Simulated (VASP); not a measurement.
# CuAu3 (Fm-3m) in VASP: relaxation of cell and atoms with PBEsol

Aim: the relaxation of cell and atoms of CuAu3 with PBEsol.

All numbers are computed with VASP 6.6.1; they aren't measurements. Logs are shortened: lines on timing, memory, paths and dates and some standing lists are left out, and cuts for length are marked.

## 1. The cell of the first run

The structure is cubic, space group Fm-3m (No. 225). The conventional cell has a = 6.328 Å, b = 6.328 Å, c = 6.328 Å, α = 90.00°, β = 90.00°, γ = 90.00°. Cu (site symmetry m-3m) has 14 Au at 2.74 to 3.16 Å within 3.6 Å. Within 3.6 Å of Au (site symmetry m-3m) lie 8 Au at 2.74 Å and 6 Cu at 3.16 Å. Within 3.6 Å of Au (site symmetry -43m) lie 4 Cu at 2.74 Å and 10 Au at 2.74 to 3.16 Å.

## 2. Relaxation of cell and atoms, PBEsol

INCAR reads:

```
PREC = Accurate
ENCUT = 600
EDIFF = 1E-7
ISMEAR = -1
SIGMA = 0.05
LREAL = F
LASPH = T
NELM = 120
ALGO = Normal
ISIF = 3
LWAVE = F
LCHARG = F
GGA = PS
IBRION = 2
NSW = 80
EDIFFG = -0.01
GGA_COMPAT = F
NELMIN = 4
```

KPOINTS reads:

```
regular mesh
0
Gamma
  6 6 6
```

POSCAR reads:

```
CuAu3
1.0
    0.0000000000      3.1639240070      3.1639240070
    3.1639240070      0.0000000000      3.1639240070
    3.1639240070      3.1639240070      0.0000000000
Cu Au
1 3
Direct
    0.0000000000      0.0000000000      0.0000000000
    0.5000000000      0.5000000000      0.5000000000
    0.2500000000      0.2500000000      0.2500000000
    0.7500000000      0.7500000000      0.7500000000
```

Potentials or basis: VASP PAW PBE potentials, release 64 (Cu, Au).

Command:

```console
cat potpaw_PBE.64/Cu/POTCAR potpaw_PBE.64/Au/POTCAR > POTCAR
mpirun -np 1 vasp_std > vasp.out
```

OUTCAR:

```text
PREC = Accurate
   ENCUT = 600
   EDIFF = 1E-7
   ISMEAR = -1
   LREAL = F
   LASPH = T
   NELM = 120
   ISIF = 3
   GGA = PS
   IBRION = 2
   NSW = 80
   EDIFFG = -0.01
   NELMIN = 4

 ion  position               nearest neighbor table
   1  0.000  0.000  0.000-   4 2.74   4 2.74   4 2.74   3 2.74   4 2.74   3 2.74   3 2.74   3 2.74
                             2 3.16   2 3.16   2 3.16   2 3.16   2 3.16   2 3.16
   2  0.500  0.500  0.500-   3 2.74   3 2.74   3 2.74   3 2.74   4 2.74   4 2.74   4 2.74   4 2.74
                             1 3.16   1 3.16   1 3.16   1 3.16   1 3.16   1 3.16
   3  0.250  0.250  0.250-   1 2.74   1 2.74   1 2.74   1 2.74   2 2.74   2 2.74   2 2.74   2 2.74
                             4 3.16   4 3.16   4 3.16   4 3.16   4 3.16   4 3.16
   4  0.750  0.750  0.750-   2 2.74   2 2.74   2 2.74   1 2.74   2 2.74   1 2.74   1 2.74   1 2.74
                             3 3.16   3 3.16   3 3.16   3 3.16   3 3.16   3 3.16

  LATTYP: Found a face centered cubic cell.
 ALAT       =     6.3278480140

  Lattice vectors:

 A1 = (   0.0000000000,   3.1639240070,   3.1639240070)
 A2 = (   3.1639240070,   0.0000000000,   3.1639240070)
 A3 = (   3.1639240070,   3.1639240070,   0.0000000000)

Analysis of symmetry for initial positions (statically):
=====================================================================
 Subroutine PRICEL returns:
 Original cell was already a primitive cell.

 Routine SETGRP: Setting up the symmetry group for a
 face centered cubic supercell.

 Subroutine GETGRP returns: Found 48 space group operations
 (whereof 48 operations were pure point group operations)
 out of a pool of 48 trial point group operations.

The static configuration has the point symmetry O_h .

Analysis of symmetry for dynamics (positions and initial velocities):
=====================================================================
 Subroutine PRICEL returns:
 Original cell was already a primitive cell.

 Routine SETGRP: Setting up the symmetry group for a
 face centered cubic supercell.

 Subroutine GETGRP returns: Found 48 space group operations
 (whereof 48 operations were pure point group operations)
 out of a pool of 48 trial point group operations.

The dynamic configuration has the point symmetry O_h .

 Subroutine INISYM returns: Found 48 space group operations
 (whereof 48 operations are pure point group operations),
 and found     1 'primitive' translations

----------------------------------------------------------------------------------------

                                     Primitive cell

  volume of cell :      63.3444

  direct lattice vectors                    reciprocal lattice vectors
     0.000000000  3.163924007  3.163924007    -0.158031609  0.158031609  0.158031609
     3.163924007  0.000000000  3.163924007     0.158031609 -0.158031609  0.158031609
     3.163924007  3.163924007  0.000000000     0.158031609  0.158031609 -0.158031609

  length of vectors
     4.474464241  4.474464241  4.474464241     0.273718775  0.273718775  0.273718775

  position of ions in fractional coordinates (direct lattice)
     0.000000000  0.000000000  0.000000000
     0.500000000  0.500000000  0.500000000
     0.250000000  0.250000000  0.250000000
     0.750000000  0.750000000  0.750000000

  ion indices of the primitive-cell ions
   primitive index   ion index
                 1           1
                 2           2
                 3           3
                 4           4

----------------------------------------------------------------------------------------

 KPOINTS: regular mesh

Automatic generation of k-mesh.
 Grid dimensions read from file:
 generate k-points for:    6    6    6

 Generating k-lattice:

  Cartesian coordinates                     Fractional coordinates (reciprocal lattice)
    -0.026338601  0.026338601  0.026338601     0.166666667  0.000000000  0.000000000
     0.026338601 -0.026338601  0.026338601     0.000000000  0.166666667  0.000000000
     0.026338601  0.026338601 -0.026338601     0.000000000  0.000000000  0.166666667

  Length of vectors
     0.045619796  0.045619796  0.045619796

  Shift w.r.t. Gamma in fractional coordinates (k-lattice)
     0.000000000  0.000000000  0.000000000

 Subroutine IBZKPT returns following result:
 ===========================================

 Found     16 irreducible k-points:

 Following reciprocal coordinates:
            Coordinates               Weight
  0.000000  0.000000  0.000000      1.000000
  0.166667  0.000000  0.000000      8.000000
  0.333333  0.000000  0.000000      8.000000
  0.500000  0.000000  0.000000      4.000000
  0.166667  0.166667  0.000000      6.000000
  0.333333  0.166667  0.000000     24.000000
[... 8 lines left out ...]
 -0.333333  0.333333  0.166667     24.000000
 -0.333333  0.500000  0.166667     12.000000
   k-points           NKPTS =     16   k-points in BZ     NKDIM =     16   number of bands    NBANDS=     26
   number of dos      NEDOS =    301   number of ions     NIONS =      4
   total plane-waves  NPLWV =  46656
   dimension x,y,z NGX =    36 NGY =   36 NGZ =   36
   dimension x,y,z NGXF=    72 NGYF=   72 NGZF=   72
   ions per type =               1   3
   NGX,Y,Z   is equivalent  to a cutoff of  13.38, 13.38, 13.38 a.u.
   NGXF,Y,Z  is equivalent  to a cutoff of  26.75, 26.75, 26.75 a.u.
 SYSTEM =  unknown system
   PREC   = accura    normal or accurate (medium, high low for compatibility)
   ISTART =      0    job   : 0-new  1-cont  2-samecut
   ICHARG =      2    charge: 1-file 2-atom 10-const
   ISPIN  =      1    spin polarized calculation?
   LNONCOLLINEAR =      F non collinear calculations
   LSORBIT =      F    spin-orbit coupling
   LASPH  =      T    aspherical Exc in radial PAW
   ENCUT  =  600.0 eV  44.10 Ry    6.64 a.u.   8.94  8.94  8.94*2*pi/ulx,y,z
   NELM   =    120;   NELMIN=  4; NELMDL= -5     # of ELM steps
   EDIFF  = 0.1E-06   stopping-criterion for ELM
   LREAL  =      F    real-space projection
   EDIFFG = -.1E-01   stopping-criterion for IOM
   NSW    =     80    number of steps for IOM
   IBRION =      2    ionic relax: 0-MD 1-quasi-New 2-CG
   NFREE  =      1    steps in history (QN), initial steepest desc. (CG)
   ISIF   =      3    stress and relaxation
   ISYM   =      2    0-nonsym 1-usesym 2-fastsym
   POTIM  = 0.5000    time-step for ionic-motion
   TEBEG  =    0.0;   TEEND  =   0.0 temperature during run
   PSTRESS=    0.0 pullay stress
   NELECT =      44.0000    total number of electrons
   NUPDOWN=      -1.0000    fix difference up-down
   EMIN   =  10.00;   EMAX   =-10.00  energy-range for DOS
   EFERMI =   0.00;   METHOD = LEGACY
   ISMEAR =    -1;   SIGMA  =   0.05  broadening in eV -4-tet -1-fermi 0-gaus
   EFERMI_NEDOS =   21; number of points for ismear=-14 and -15
   IALGO  =     38    algorithm
   IMIX   =      4    mixing-type and parameters
     AMIX     =   0.40;   BMIX     =  1.00
     AMIX_MAG =   1.60;   BMIX_MAG =  1.00
  volume/ion in A,a.u.               =      15.84       106.87
  Fermi-wavevector in a.u.,A,eV,Ry     =   1.449850  2.739819 28.600323  2.102064
  Thomas-Fermi vector in A             =   2.567529
   LORBIT       =      0    0 simple, 1 ext, 2 COOP (PROOUT), +10 PAW based schemes
   GGA     = PS    functional components
   LHFCALC =     F    Hartree Fock is set to
   AEXX    =    0.0000 exact exchange contribution
   IVDW    =     0    specifies the selected vdW correction
   LEPSILON=     F    determine dielectric tensor
   LRPA    =     F    only Hartree local field effects (RPA)
 conjugate gradient relaxation of ions
 non-spin polarized calculation
  energy-cutoff  :      600.00
  volume of cell :       63.34
 maximum number of plane-waves:      2126
   NGX = 17   NGY = 17   NGZ = 17

 number of electron      43.9999992 magnetization

 Free energy of the ion-electron system (eV)
  ---------------------------------------------------
  ext. energy  EPLUGINS =         0.00000000
  ---------------------------------------------------
  free energy    TOTEN  =       -16.00513978 eV

  energy without entropy =      -15.98629264  energy(sigma->0) =      -15.99571621

 E-fermi :   9.1043     XC(G=0): -12.8436

 val. band max:        9.0828035064   @ k =   0.3333   0.0000   0.0000
 cond. band min:       9.1060078951   @ k =  -0.3333   0.3333   0.1667
 fundamental gap:      0.0232043887
 Fermi energy:         9.1043109645

 k-point     1 :       0.0000    0.0000    0.0000
  band No.  band energies     occupation
      1      -0.9399      2.00000
      2       2.3182      2.00000
      3       2.3182      2.00000
      4       3.3140      2.00000
      5       3.3140      2.00000
      6       3.3140      2.00000
[... 18 lines left out ...]
     25      15.2724      0.00000
     26      15.2737      0.00000

 k-point     2 :       0.1667    0.0000    0.0000
  band No.  band energies     occupation
      1      -0.5584      2.00000
      2       2.4751      2.00000
      3       2.4751      2.00000
      4       2.9273      2.00000
      5       3.2294      2.00000
      6       3.2294      2.00000
[... 18 lines left out ...]
     25      14.6861      0.00000
     26      14.6972      0.00000

 k-point     3 :       0.3333    0.0000    0.0000
  band No.  band energies     occupation
      1       0.4828      2.00000
      2       2.7678      2.00000
      3       2.8808      2.00000
      4       2.8808      2.00000
      5       3.1446      2.00000
      6       3.1446      2.00000
[... 18 lines left out ...]
     25      14.1333      0.00000
     26      14.1333      0.00000

 k-point     4 :       0.5000    0.0000    0.0000
  band No.  band energies     occupation
      1       1.5656      2.00000
      2       2.3815      2.00000
      3       3.0155      2.00000
      4       3.1115      2.00000
      5       3.1115      2.00000
      6       3.2024      2.00000
[... 18 lines left out ...]
     25      14.0255      0.00000
     26      14.0255      0.00000

 k-point     5 :       0.1667    0.1667    0.0000
  band No.  band energies     occupation
      1      -0.4313      2.00000
      2       2.4551      2.00000
      3       2.5306      2.00000
      4       3.0415      2.00000
      5       3.1075      2.00000
      6       3.1075      2.00000
[... 18 lines left out ...]
     25      12.9446      0.00000
     26      12.9446      0.00000

 k-point     6 :       0.3333    0.1667    0.0000
  band No.  band energies     occupation
      1       0.3848      2.00000
      2       2.4419      2.00000
      3       2.8273      2.00000
      4       2.8584      2.00000
      5       2.9418      2.00000
      6       3.0724      2.00000
[... 195 lines left out ...]
 k-point    13 :       0.5000    0.5000    0.0000
  band No.  band energies     occupation
      1       1.8003      2.00000
      2       1.9626      2.00000
      3       2.2833      2.00000
      4       3.0161      2.00000
      5       3.0784      2.00000
      6       3.0784      2.00000
[... 18 lines left out ...]
     25      12.1849      0.00000
     26      13.3102      0.00000

 k-point    14 :       0.5000    0.3333    0.1667
  band No.  band energies     occupation
      1       1.2362      2.00000
      2       2.2872      2.00000
      3       2.4693      2.00000
      4       2.8734      2.00000
      5       3.1663      2.00000
      6       3.2773      2.00000
[... 18 lines left out ...]
     25      14.4695      0.00000
     26      14.8978      0.00000

 k-point    15 :      -0.3333    0.3333    0.1667
  band No.  band energies     occupation
      1       1.9432      2.00000
      2       2.0679      2.00000
      3       2.5760      2.00000
      4       2.5777      2.00000
      5       3.1957      2.00000
      6       3.6399      2.00000
[... 18 lines left out ...]
     25      14.9394      0.00000
     26      15.1783      0.00000

 k-point    16 :      -0.3333    0.5000    0.1667
  band No.  band energies     occupation
      1       2.0553      2.00000
      2       2.0584      2.00000
      3       2.2479      2.00000
      4       2.6731      2.00000
      5       3.2049      2.00000
      6       3.4917      2.00000
[... 18 lines left out ...]
     25      14.2615      0.00000
     26      14.9470      0.00000

------------------------ aborting loop because EDIFF is reached ----------------------------------------

  FORCE on cell =-STRESS in cart. coord.  units (eV):
  Direction    XX          YY          ZZ          XY          YZ          ZX
  --------------------------------------------------------------------------------------
  -------------------------------------------------------------------------------------
  Total       -0.0181906     -0.0181906     -0.0181906     -0.0000000     -0.0000000      0.0000000
  in kB       -0.4600973     -0.4600973     -0.4600973     -0.0000000     -0.0000000      0.0000000
  external PRESSURE =      -0.4600973 kB  Pullay stress =       0.0000000 kB

 VOLUME and BASIS-vectors are now :
 -----------------------------------------------------------------------------
  energy-cutoff  :      600.00
  volume of cell :       63.34
      direct lattice vectors                 reciprocal lattice vectors
     0.000000000  3.163924007  3.163924007    -0.158031609  0.158031609  0.158031609
     3.163924007  0.000000000  3.163924007     0.158031609 -0.158031609  0.158031609
     3.163924007  3.163924007  0.000000000     0.158031609  0.158031609 -0.158031609

 POSITION                                       TOTAL-FORCE (eV/Angst)
 -----------------------------------------------------------------------------------
      0.00000      0.00000      0.00000        -0.000000     -0.000000     -0.000000
      3.16392      3.16392      3.16392        -0.000000     -0.000000     -0.000000
      1.58196      1.58196      1.58196         0.000000     -0.000000      0.000000
      4.74589      4.74589      4.74589         0.000000      0.000000     -0.000000
 -----------------------------------------------------------------------------------
    total drift:                                0.000000      0.000000      0.000000

  FREE ENERGIE OF THE ION-ELECTRON SYSTEM (eV)
  ---------------------------------------------------
  free  energy   TOTEN  =       -16.0051397809 eV

  energy  without entropy=      -15.9862926362  energy(sigma->0) =      -15.99571621

 reached required accuracy - stopping structural energy minimisation
```

Run time: 78 s. Hardware: 1 thread of Intel Xeon 8481C, shared host; peak memory 0.21 GiB.

What came out:

```
Free energy             : -16.0051 eV
Pressure after relaxing : 0.0 GPa
Band gap on the k mesh  : zero (bands 22 and 23 overlap by 4.75 eV)
```

Final structure:
```cif
data_structure
_symmetry_space_group_name_H-M 'P 1'
_symmetry_Int_Tables_number 1
_cell_length_a 4.4745
_cell_length_b 4.4745
_cell_length_c 4.4745
_cell_angle_alpha 60.000
_cell_angle_beta 60.000
_cell_angle_gamma 60.000
_cell_volume 63.34
loop_
_atom_site_label
_atom_site_type_symbol
_atom_site_fract_x
_atom_site_fract_y
_atom_site_fract_z
_atom_site_occupancy
Cu1 Cu 0.00000 0.00000 0.00000 1
Au1 Au 0.50000 0.50000 0.50000 1
Au2 Au 0.25000 0.25000 0.25000 1
Au3 Au 0.75000 0.75000 0.75000 1
```

Caveat: the relaxation stopped at its first step, so nothing moved; the PAW data sets were made with another functional, which shifts forces and pressure a little; spin-orbit coupling is left out, which moves the levels of the heavy elements.

The gap in the log of VASP goes by the Fermi energy; the results here count the filled bands.